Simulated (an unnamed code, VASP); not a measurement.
Two plane-wave programs on Ge

File INCAR:

```
SYSTEM = Ge
PREC = Accurate
ENCUT = 600
EDIFF = 1E-6
ISMEAR = 0
SIGMA = 0.1
LREAL = .FALSE.
LASPH = .TRUE.
NELM = 80
ALGO = Normal
ISIF = 3
LWAVE = .FALSE.
LCHARG = .FALSE.
GGA = PE
IBRION = 2
NSW = 90
EDIFFG = -0.04
```

KPOINTS

```
regular mesh
0
G
  6 6 6
  0 0 0
```

Contents of POSCAR:

```
Ge
1.0
    0.0000000000      3.6429315700      5.8751053100
    1.7582437700      0.0000000000      5.8751053100
    1.7582437700      3.6429315700      0.0000000000
Ge
4
Direct
    0.8173305400      0.8173305400      0.1826694600
    0.0673305400      0.0673305400      0.4326694600
    0.1826694600      0.1826694600      0.8173305400
    0.4326694600      0.4326694600      0.0673305400
```

Input for the unnamed code:

```yaml
crystal:
  lattice:
    - [0.0, 3.64293157, 5.87510531]
    - [1.75824377, 0.0, 5.87510531]
    - [1.75824377, 3.64293157, 0.0]
  atoms:
    - { symbol: Ge, position: [0.81733054, 0.81733054, 0.18266946] }
    - { symbol: Ge, position: [0.06733054, 0.06733054, 0.43266946] }
    - { symbol: Ge, position: [0.18266946, 0.18266946, 0.81733054] }
    - { symbol: Ge, position: [0.43266946, 0.43266946, 0.06733054] }
basis:
  ecutwfc: 420
kpoints:
  mp_grid: { grid: [6, 6, 6] }
hamiltonian:
  xc: pbe
scf:
  occupations: { method: gaussian, width: 0.1 }
  lower_state_search: "off"
output:
  forces: true
  stress: true
  eigenvalues: true
relax:
  adjacent_minimum: "off"
  f_tol: 0.04
  max_steps: 70
  cell: { stress_tol: 0.4 }
```

Alike in both runs: task relaxation of cell and atoms; functional PBE; k mesh 6 × 6 × 6; occupations gaussian, width 0.1 eV; no spin polarisation.

|  | VASP | unnamed code |
| --- | --- | --- |
| version | VASP 6.6.1 | unnamed code |
| potentials or method | VASP PAW PBE potentials, release 64 (Ge_d) | scalar-relativistic, plane waves, PAW |
| plane-wave cutoff (eV) | 600 | 420 |
| valence electrons in the cell | 56 | 56 |

```tsv
	VASP	unnamed code	unnamed code less VASP
gap on the k mesh at the Fermi level, each at its own relaxed structure (eV)	none	none	-
relaxed volume (Å³/atom)	22.19	22.20	+0.011
relaxed length of the cell vector where the two differ most in proportion (Å)	4.274	4.284	+0.0098
```

A gap of «none» marks a metal or a gap that the smearing closes.

Noted on VASP's run: the volume moved by over 15 %.

Run times:

|  | unnamed code | VASP |
| --- | --- | --- |
| wall time | 57 s | not given |
| run on | 1 thread | 1 core |
| processor | Arm Neoverse V1 | Intel Xeon Platinum 8375C (Ice Lake) |
| launch command | `dft run input.yaml --threads 1 --pin off --max-ram 2560MiB --backend cpu --events-out ev --progress --plain --runs-dir out` | `mpirun -np 1 vasp_std > vasp.out` |

Each run was timed once on a shared host, so it is rough. The unnamed code's time covers its whole relaxation, of 7 steps. The unnamed code was a development build.
